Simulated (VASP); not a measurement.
A run of VASP 6.6.1 is set up as follows.

Contents of INCAR:

```
SYSTEM = SiGeO4
  PREC = Accurate
  ENCUT = 600
  EDIFF = 1E-7
  ISMEAR = 0
  SIGMA = 0.02
  LREAL = .FALSE.
  LASPH = .TRUE.
  NELM = 120
  ALGO = Normal
  ISIF = 3
  LWAVE = .FALSE.
  LCHARG = .FALSE.
  GGA = PE
  IBRION = 2
  NSW = 100
  EDIFFG = -0.01
  GGA_COMPAT = .FALSE.
  NELMIN = 4
```

File KPOINTS:

```
Automatic mesh
0
G
  6 6 8
  0 0 0
```

POSCAR

```
SiGeO4
1.0
    3.0634468474     -3.1008893439      0.0000000000
    3.0634468474      3.1008893439      0.0000000000
    0.0000000000      0.0000000000      2.7983245459
Si Ge O
1 1 4
Direct
    0.5000000000      0.5000000000      0.5000000000
    0.0000000000      0.0000000000      0.0000000000
    0.6845903189      0.3154096811      0.0000000000
    0.2028214076      0.2028214076      0.5000000000
    0.3154096811      0.6845903189      0.0000000000
    0.7971785924      0.7971785924      0.5000000000
```

Potentials or basis: VASP PAW PBE potentials, release 64 (Si, Ge_d, O).

Command:

```sh
$ cat potpaw_PBE.64/Si/POTCAR potpaw_PBE.64/Ge_d/POTCAR potpaw_PBE.64/O/POTCAR > POTCAR
$ mpirun -np 1 vasp_std > vasp.out
```

(1) Predict the relaxed volume.

(2) What does it give for the space group after relaxing (to 0.1 Å)?

Results:

(1) 8.85 Å³/atom.

(2) Cmmm (No. 65).

The PBE cell relaxation behind this (6 atoms in its input) took 6.2 min of wall time on one MPI rank of virtual AMD Turin. The host was shared with other jobs.
